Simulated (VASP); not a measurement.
# Bi2Te3 in VASP: single point with PBE

Aim: the single point of Bi2Te3 with PBE.

Everything below comes from runs of VASP 6.6.1. Logs are shortened: lines on timing, memory, paths and dates and some standing lists are left out, and cuts for length are marked.

## (1) The cell of the first run

The cell holds a slab with vacuum, 15 atoms: a = 4.469 Å, b = 10.189 Å, c = 25.438 Å, α = 90.00°, β = 90.00°, γ = 90.00°.

## (2) Single point, PBE

File INCAR:

```
ALGO = Normal
DIPOL = 0.5 0.5 0.500
EDIFF = 1E-6
ENCUT = 520
GGA = PE
IDIPOL = 3
ISIF = 2
ISMEAR = 0
KPAR = 4
LASPH = T
LCHARG = F
LDIPOL = T
LREAL = Auto
LWAVE = F
NBANDS = 85
NELM = 80
PREC = Accurate
SIGMA = 0.1
```

File KPOINTS:

```
k-points
0
Gamma
  8 4 1
```

File POSCAR:

```
Bi2Te3
1.0
    4.4688121548      0.0000000000      0.0000000000
    0.0000000000     10.1887524207      0.0000000000
    0.0000000000      0.0000000000     25.4375845624
Bi Te
6 9
Direct
    0.5000000000      0.3948107199      0.2943920197
    0.0000000000      0.1920453752      0.3083816969
    0.0000000000      0.2571892492      0.4285854135
    0.5000000000      0.0576947035      0.4600996034
    0.5000000000      0.1400689818      0.5954006098
    0.0000000000      0.9381879425      0.6254421761
    0.5000000000      0.9182372086      0.3593614245
    0.0000000000      0.7173486112      0.3777742217
    0.5000000000      0.5159069497      0.4010581372
    0.0000000000      0.8143362725      0.5217903614
    0.5000000000      0.5911352393      0.5374763644
    0.0000000000      0.3898973351      0.5468423415
    0.5000000000      0.6610213812      0.6562615386
    0.0000000000      0.4701776404      0.6803269622
    0.5000000000      0.2669323503      0.6996158096
```

Potentials or basis: VASP PAW PBE potentials, release 64 (Bi_d, Te).

The run is started by

```console
> cat potpaw_PBE.64/Bi_d/POTCAR potpaw_PBE.64/Te/POTCAR > POTCAR
> mpirun -np 4 vasp_std > vasp.out
```

OUTCAR:

```text
EDIFF = 1E-6
   ENCUT = 520
   GGA = PE
   ISIF = 2
   ISMEAR = 0
   LASPH = T
   LREAL = Auto
   NELM = 80
   PREC = Accurate

 ion  position               nearest neighbor table
   1  0.500  0.395  0.294-   9 2.98   2 3.06   2 3.06
   2  0.000  0.192  0.308-   1 3.06   1 3.06   3 3.13   7 3.80   7 3.80
   3  0.000  0.257  0.429-   4 3.13   4 3.13   2 3.13  12 3.30   9 3.53   9 3.53
   4  0.500  0.058  0.460-   7 2.93   3 3.13   3 3.13   5 3.54  10 3.69  10 3.69
   5  0.500  0.140  0.595-  15 2.95   6 3.13   6 3.13   4 3.54  12 3.61  12 3.61
   6  0.000  0.938  0.625-  10 2.92   5 3.13   5 3.13  13 3.69  13 3.69
   7  0.500  0.918  0.359-   4 2.93   8 3.07   8 3.07   2 3.80   2 3.80
   8  0.000  0.717  0.378-   7 3.07   7 3.07   9 3.09   9 3.09
   9  0.500  0.516  0.401-   1 2.98   8 3.09   8 3.09   3 3.53   3 3.53  11 3.55
  10  0.000  0.814  0.522-   6 2.92  11 3.21  11 3.21   4 3.69   4 3.69
  11  0.500  0.591  0.537-  12 3.04  12 3.04  13 3.10  10 3.21  10 3.21   9 3.55
  12  0.000  0.390  0.547-  11 3.04  11 3.04   3 3.30  14 3.49   5 3.61   5 3.61
  13  0.500  0.661  0.656-  14 3.02  14 3.02  11 3.10   6 3.69   6 3.69
  14  0.000  0.470  0.680-  13 3.02  13 3.02  15 3.09  15 3.09  12 3.49
  15  0.500  0.267  0.700-   5 2.95  14 3.09  14 3.09

  LATTYP: Found a simple orthorhombic cell.
 ALAT       =     4.4688121548
 B/A-ratio  =     2.2799688301
 C/A-ratio  =     5.6922474432

  Lattice vectors:

 A1 = (   4.4688121548,   0.0000000000,   0.0000000000)
 A2 = (   0.0000000000,  10.1887524207,   0.0000000000)
 A3 = (   0.0000000000,   0.0000000000,  25.4375845624)

Analysis of symmetry for initial positions (statically):
=====================================================================
 Subroutine PRICEL returns:
 Original cell was already a primitive cell.

 Routine SETGRP: Setting up the symmetry group for a
 simple orthorhombic supercell.

 Subroutine GETGRP returns: Found  2 space group operations
 (whereof  2 operations were pure point group operations)
 out of a pool of  8 trial point group operations.

The static configuration has the point symmetry C_1h.

Analysis of symmetry for dynamics (positions and initial velocities):
=====================================================================
 Subroutine PRICEL returns:
 Original cell was already a primitive cell.

 Routine SETGRP: Setting up the symmetry group for a
 simple orthorhombic supercell.

 Subroutine GETGRP returns: Found  2 space group operations
 (whereof  2 operations were pure point group operations)
 out of a pool of  8 trial point group operations.

The dynamic configuration has the point symmetry C_1h.

 Subroutine INISYM returns: Found  2 space group operations
 (whereof  2 operations are pure point group operations),
 and found     1 'primitive' translations

----------------------------------------------------------------------------------------

                                     Primitive cell

  volume of cell :    1158.2145

  direct lattice vectors                    reciprocal lattice vectors
     4.468812155  0.000000000  0.000000000     0.223773111  0.000000000  0.000000000
     0.000000000 10.188752421  0.000000000     0.000000000  0.098147443  0.000000000
     0.000000000  0.000000000 25.437584562     0.000000000  0.000000000  0.039311909

  length of vectors
     4.468812155 10.188752421 25.437584562     0.223773111  0.098147443  0.039311909

  position of ions in fractional coordinates (direct lattice)
     0.500000000  0.394810720  0.294392020
     0.000000000  0.192045375  0.308381697
     0.000000000  0.257189249  0.428585414
     0.500000000  0.057694703  0.460099603
     0.500000000  0.140068982  0.595400610
     0.000000000  0.938187943  0.625442176
     0.500000000  0.918237209  0.359361425
     0.000000000  0.717348611  0.377774222
     0.500000000  0.515906950  0.401058137
     0.000000000  0.814336273  0.521790361
     0.500000000  0.591135239  0.537476364
     0.000000000  0.389897335  0.546842342
     0.500000000  0.661021381  0.656261539
     0.000000000  0.470177640  0.680326962
[... 45 lines left out ...]

 Following reciprocal coordinates:
            Coordinates               Weight
  0.000000  0.000000  0.000000      1.000000
  0.125000  0.000000  0.000000      2.000000
  0.250000  0.000000  0.000000      2.000000
  0.375000  0.000000  0.000000      2.000000
  0.500000  0.000000  0.000000      1.000000
  0.000000  0.250000  0.000000      2.000000
  0.125000  0.250000  0.000000      4.000000
  0.250000  0.250000  0.000000      4.000000
  0.375000  0.250000  0.000000      4.000000
  0.500000  0.250000  0.000000      2.000000
  0.000000  0.500000  0.000000      1.000000
  0.125000  0.500000  0.000000      2.000000
  0.250000  0.500000  0.000000      2.000000
  0.375000  0.500000  0.000000      2.000000
  0.500000  0.500000  0.000000      1.000000
   k-points           NKPTS =     15   k-points in BZ     NKDIM =     15   number of bands    NBANDS=     85
   number of dos      NEDOS =    301   number of ions     NIONS =     15
   total plane-waves  NPLWV = 552960
   dimension x,y,z NGX =    36 NGY =   80 NGZ =  192
   dimension x,y,z NGXF=    72 NGYF=  160 NGZF=  384
   ions per type =               6   9
   NGX,Y,Z   is equivalent  to a cutoff of  13.39, 13.05, 12.55 a.u.
   NGXF,Y,Z  is equivalent  to a cutoff of  26.78, 26.11, 25.10 a.u.
 SYSTEM =  unknown system
   PREC   = accura    normal or accurate (medium, high low for compatibility)
   ISTART =      0    job   : 0-new  1-cont  2-samecut
   ICHARG =      2    charge: 1-file 2-atom 10-const
   ISPIN  =      1    spin polarized calculation?
   LNONCOLLINEAR =      F non collinear calculations
   LSORBIT =      F    spin-orbit coupling
   LASPH  =      T    aspherical Exc in radial PAW
   ENCUT  =  520.0 eV  38.22 Ry    6.18 a.u.   8.31 18.94 47.30*2*pi/ulx,y,z
   NELM   =     80;   NELMIN=  2; NELMDL= -5     # of ELM steps
   EDIFF  = 0.1E-05   stopping-criterion for ELM
   LREAL  =      T    real-space projection
   EDIFFG = 0.1E-04   stopping-criterion for IOM
   NSW    =      0    number of steps for IOM
   IBRION =     -1    ionic relax: 0-MD 1-quasi-New 2-CG
   NFREE  =      0    steps in history (QN), initial steepest desc. (CG)
   ISIF   =      2    stress and relaxation
   ISYM   =      2    0-nonsym 1-usesym 2-fastsym
   POTIM  = 0.5000    time-step for ionic-motion
   TEBEG  =    0.0;   TEEND  =   0.0 temperature during run
   PSTRESS=    0.0 pullay stress
   NELECT =     144.0000    total number of electrons
   NUPDOWN=      -1.0000    fix difference up-down
   EMIN   =  10.00;   EMAX   =-10.00  energy-range for DOS
   EFERMI =   0.00;   METHOD = LEGACY
   ISMEAR =     0;   SIGMA  =   0.10  broadening in eV -4-tet -1-fermi 0-gaus
   EFERMI_NEDOS =   21; number of points for ismear=-14 and -15
   IALGO  =     38    algorithm
   IMIX   =      4    mixing-type and parameters
     AMIX     =   0.40;   BMIX     =  1.00
     AMIX_MAG =   1.60;   BMIX_MAG =  1.00
  volume/ion in A,a.u.               =      77.21       521.07
  Fermi-wavevector in a.u.,A,eV,Ry     =   0.817083  1.544062  9.083577  0.667624
  Thomas-Fermi vector in A             =   1.927467
   LORBIT       =      0    0 simple, 1 ext, 2 COOP (PROOUT), +10 PAW based schemes
   GGA     = PE    functional components
   LHFCALC =     F    Hartree Fock is set to
   AEXX    =    0.0000 exact exchange contribution
   IVDW    =     0    specifies the selected vdW correction
   LEPSILON=     F    determine dielectric tensor
   LRPA    =     F    only Hartree local field effects (RPA)
 non-spin polarized calculation
 Gauss-broadening in eV      SIGMA  =   0.10
  energy-cutoff  :      520.00
  volume of cell :     1158.21
 maximum number of plane-waves:     31246
 NGX is ok and might be reduce to    36

 dipolmoment           0.000000      0.000000     -0.017645 electrons x Angstroem

 number of electron     143.9999995 magnetization

 dipolmoment           0.000000      0.000000      0.097056 electrons x Angstroem

 Free energy of the ion-electron system (eV)
  ---------------------------------------------------
  ext. energy  EPLUGINS =         0.00000000
  ---------------------------------------------------
  free energy    TOTEN  =       -51.05879529 eV

  energy without entropy =      -51.05255873  energy(sigma->0) =      -51.05567701

 E-fermi :   0.3007     XC(G=0):  -4.7266

 val. band max:        0.2349959182   @ k =   0.0000   0.5000   0.0000
 cond. band min:       0.3893061469   @ k =   0.5000   0.5000   0.0000
 fundamental gap:      0.1543102287
 Fermi energy:         0.3006787845

 k-point     1 :       0.0000    0.0000    0.0000
  band No.  band energies     occupation
      1     -22.6751      2.00000
      2     -22.6696      2.00000
      3     -22.6070      2.00000
      4     -22.5949      2.00000
      5     -22.5782      2.00000
      6     -22.5646      2.00000
[... 1294 lines left out ...]
     83       2.6060      0.00000
     84       2.8864      0.00000
 [bands above 84 left out]

------------------------ aborting loop because EDIFF is reached ----------------------------------------

 vacuum level on the upper side and lower side of the slab       (xc-potential included)        -0.078        -0.432

  FORCE on cell =-STRESS in cart. coord.  units (eV):
  Direction    XX          YY          ZZ          XY          YZ          ZX
  --------------------------------------------------------------------------------------
  -------------------------------------------------------------------------------------
  Total       -3.4998723     -1.8930312     -0.1028072      0.0000000     -0.0623079      0.0000000
  in kB       -4.8414316     -2.6186615     -0.1422149      0.0000000     -0.0861916      0.0000000
  external PRESSURE =      -2.5341027 kB  Pullay stress =       0.0000000 kB

 VOLUME and BASIS-vectors are now :
 -----------------------------------------------------------------------------
  energy-cutoff  :      520.00
  volume of cell :     1158.21
      direct lattice vectors                 reciprocal lattice vectors
     4.468812155  0.000000000  0.000000000     0.223773111  0.000000000  0.000000000
     0.000000000 10.188752421  0.000000000     0.000000000  0.098147443  0.000000000
     0.000000000  0.000000000 25.437584562     0.000000000  0.000000000  0.039311909

 POSITION                                       TOTAL-FORCE (eV/Angst)
 -----------------------------------------------------------------------------------
      2.23441      4.02263      7.48862         0.000000      0.016405     -0.011744
      0.00000      1.95670      7.84449         0.000000     -0.004737      0.001717
      0.00000      2.62044     10.90218         0.000000     -0.009473      0.003915
      2.23441      0.58784     11.70382         0.000000      0.001360      0.004800
      2.23441      1.42713     15.14555         0.000000      0.002854      0.001485
      0.00000      9.55896     15.90974         0.000000     -0.011256      0.023269
      2.23441      9.35569      9.14129         0.000000     -0.003171     -0.005514
      0.00000      7.30889      9.60966         0.000000     -0.005434      0.000659
      2.23441      5.25645     10.20195         0.000000      0.011401      0.003829
      0.00000      8.29707     13.27309         0.000000     -0.004785     -0.007054
      2.23441      6.02293     13.67210         0.000000      0.005335     -0.000981
      0.00000      3.97257     13.91035         0.000000     -0.001462      0.001339
      2.23441      6.73498     16.69371         0.000000      0.007174     -0.003346
      0.00000      4.79052     17.30587         0.000000      0.000318     -0.013414
      2.23441      2.71971     17.79654         0.000000     -0.004530      0.001040
 -----------------------------------------------------------------------------------
    total drift:                                0.000000      0.021693      0.012311

  FREE ENERGIE OF THE ION-ELECTRON SYSTEM (eV)
  ---------------------------------------------------
  free  energy   TOTEN  =       -51.0587952868 eV

  energy  without entropy=      -51.0525587271  energy(sigma->0) =      -51.05567701

 vacuum level on the upper side and lower side of the slab         4.577         4.220
```

Wall time 39 min (4 MPI ranks of Intel Xeon Platinum 8259CL at 2.50GHz (Skylake/Cascade Lake), shared host); peak memory 1.7 GiB.

What came out:

```
Free energy            : -51.0588 eV
Largest force          : 0.026 eV/Å
Band gap on the k mesh : 0.15 eV (least direct gap 0.19 eV)
```

Forces in eV/Å, atoms in the order of the input:
```
Bi   0.000  0.016 -0.012
Bi   0.000 -0.005  0.002
Bi   0.000 -0.009  0.004
Bi   0.000  0.001  0.005
Bi   0.000  0.003  0.001
Bi   0.000 -0.011  0.023
Te   0.000 -0.003 -0.006
Te   0.000 -0.005  0.001
Te   0.000  0.011  0.004
Te   0.000 -0.005 -0.007
Te   0.000  0.005 -0.001
Te   0.000 -0.001  0.001
Te   0.000  0.007 -0.003
Te   0.000  0.000 -0.013
Te   0.000 -0.005  0.001
```

Caveat: spin-orbit coupling is left out, which moves the levels of the heavy elements.
